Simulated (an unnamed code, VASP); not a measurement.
**HgTe: VASP beside the unnamed code**

INCAR

```
ALGO     = Normal         # electronic algorithm
EDIFF    = 1E-7           # SCF threshold, eV
EDIFFG   = -0.01          # ionic threshold
ENCUT    = 600            # plane-wave cutoff, eV
GGA      = PS             # functional
IBRION   = 2              # ionic algorithm
ISIF     = 3              # what is computed and relaxed
ISMEAR   = -1             # smearing method
LASPH    = T              # aspherical terms in the spheres
LCHARG   = F              # write CHGCAR
LREAL    = F              # projectors in reciprocal space
LWAVE    = F              # write WAVECAR
NELM     = 60             # most SCF steps
NSW      = 80             # ionic steps
PREC     = Accurate       # precision mode
SIGMA    = 0.1            # smearing width, eV
```

KPOINTS

```
k-points
0
Gamma
  9 9 9
```

The input POSCAR:

```
HgTe
1.0
    0.0000000000      3.1800000000      3.1800000000
    3.1800000000      0.0000000000      3.1800000000
    3.1800000000      3.1800000000      0.0000000000
Hg Te
1 1
Direct
    0.0000000000      0.0000000000      0.0000000000
    0.5000000000      0.5000000000      0.5000000000
```

Input for the unnamed code:

```yaml
crystal:
  lattice:
    - [0.0, 3.18, 3.18]
    - [3.18, 0.0, 3.18]
    - [3.18, 3.18, 0.0]
  atoms:
    - { symbol: Hg, position: [0.0, 0.0, 0.0] }
    - { symbol: Te, position: [0.5, 0.5, 0.5] }
  symmetry: { tolerance: 0.0003 }
hamiltonian:
  xc: pbesol
  pseudopotentials: { kind: paw, paw: { folder: soft_1 } }
basis:
  ecutwfc: 420
magnetization:
  spin_polarized: false
scf:
  occupations: { method: fermi_dirac, width: 0.1 }
kpoints:
  mp_grid: { grid: [9, 9, 9], shift: [0, 0, 0] }
output:
  forces: true
  stress: true
  eigenvalues: true
relax:
  max_steps: 60
  cell: {}
```

Alike in both runs: task relaxation of cell and atoms; functional PBEsol; k mesh 9 × 9 × 9; occupations fermi-dirac, width 0.1 eV; no spin polarisation.

|  | VASP | unnamed code |
| --- | --- | --- |
| version | VASP 6.6.1 | unnamed code |
| potentials or method | VASP PAW PBE potentials, release 64 (Hg, Te) | PAW plane waves |
| plane-wave cutoff (eV) | 600 | 420 |
| valence electrons in the cell | 18 | 36 |

VASP gave:

| Item | Value |
| --- | --- |
| gap on the k mesh at the Fermi level, each at its own relaxed structure (eV) | none |
| relaxed volume (Å³/atom) | 27.17 |
| relaxed length of the cell vector where the two differ most in proportion (Å) | 4.252 |

Question: Estimate the unnamed code's values.

Answer: gap on the k mesh at the Fermi level, each at its own relaxed structure (eV): none; relaxed volume (Å³/atom): 27.08; relaxed length of the cell vector where the two differ most in proportion (Å): 4.247.

VASP's potentials were made for PBE, not for PBEsol, and the unnamed code warns of the same on its side. A gap of «none» marks a metal or a gap that the smearing closes. VASP's potentials hold 18 valence electrons a cell and the unnamed code's 36, so a difference there can come from the potentials and not from the codes.

Neither program's run includes spin-orbit coupling. Noted on VASP's run: the volume moved by over 15 %.

Cost of the runs:

|  | VASP | unnamed code |
| --- | --- | --- |
| wall time | not given | 8.3 s |
| run on | 1 core | 2 threads |
| processor | Intel Xeon 6975P-C (Granite Rapids) | Arm Neoverse V1 |
| launch command | `mpirun -np 1 vasp_std > vasp.out` | `dft run input.yaml --threads 2 --pin off --max-ram 5632MiB --backend cpu --events-out ev --progress --plain --runs-dir out` |

Each run was timed once on a shared host, so it is rough. The unnamed code's time covers its whole relaxation, of 5 steps. The unnamed code was a development build.
